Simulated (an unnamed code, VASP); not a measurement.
## Two plane-wave programs on Lu3Si

File INCAR:

```
SYSTEM = Lu3Si
PREC     = Accurate       ! precision mode
ENCUT    = 520            ! plane-wave cutoff, eV
EDIFF    = 1E-6           ! SCF threshold, eV
ISMEAR   = 0              ! smearing method
SIGMA    = 0.05           ! smearing width, eV
LREAL    = .FALSE.        ! projectors in reciprocal space
LASPH    = .TRUE.         ! aspherical terms in the spheres
NELM     = 60             ! most SCF steps
ALGO     = Fast           ! electronic algorithm
ISIF     = 2              ! what is computed and relaxed
LWAVE    = .FALSE.        ! write WAVECAR
LCHARG   = .FALSE.        ! write CHGCAR
GGA      = PS             ! functional
NBANDS   = 48             ! bands
```

The input KPOINTS:

```
Automatic mesh
0
G
  8 8 8
  0 0 0
```

The input POSCAR:

```
Lu3Si
1.0
    4.4728593698      0.0000000000      0.0000000000
    0.0000000000      4.4728593698      0.0000000000
    0.0000000000      0.0000000000      4.4728593698
Lu Si
3 1
Direct
    0.0000000000      0.5000000000      0.5000000000
    0.5000000000      0.5000000000      0.0000000000
    0.5000000000      0.0000000000      0.5000000000
    0.0000000000      0.0000000000      0.0000000000
```

Input for the unnamed code:

```yaml
crystal:
  lattice:
    - [4.4728593698, 0.0, 0.0]
    - [0.0, 4.4728593698, 0.0]
    - [0.0, 0.0, 4.4728593698]
  atoms:
    - { symbol: Lu, position: [0.0, 0.5, 0.5] }
    - { symbol: Lu, position: [0.5, 0.5, 0.0] }
    - { symbol: Lu, position: [0.5, 0.0, 0.5] }
    - { symbol: Si, position: [0.0, 0.0, 0.0] }
basis:
  ecutwfc: 420
  ecutrho_ratio: 4
kpoints:
  mp_grid: { grid: [8, 8, 8] }
hamiltonian:
  xc: pbesol
scf:
  occupations: { method: gaussian, width: 0.05 }
output:
  forces: true
  stress: true
  eigenvalues: true
```

Alike in both runs: task single point; functional PBEsol; k mesh 8 × 8 × 8; occupations gaussian, width 0.05 eV; no spin polarisation.

|  | VASP | unnamed code |
| --- | --- | --- |
| version | VASP 6.6.1 | unnamed code |
| potentials or method | VASP PAW PBE potentials, release 64 (Lu, Si) | scalar-relativistic, plane waves, PAW |
| plane-wave cutoff (eV) | 520 | 420 |
| valence electrons in the cell | 79 | 79 |

|  | VASP | unnamed code | unnamed code less VASP |
| --- | --- | --- | --- |
| gap on the k mesh at the Fermi level (eV) | none | none | - |
| pressure (GPa) | -1.5 | -1.4 | +0.11 |

VASP's potentials were made for PBE, not for PBEsol. A gap of «none» marks a metal or a gap that the smearing closes.

Spin-orbit coupling is off throughout.
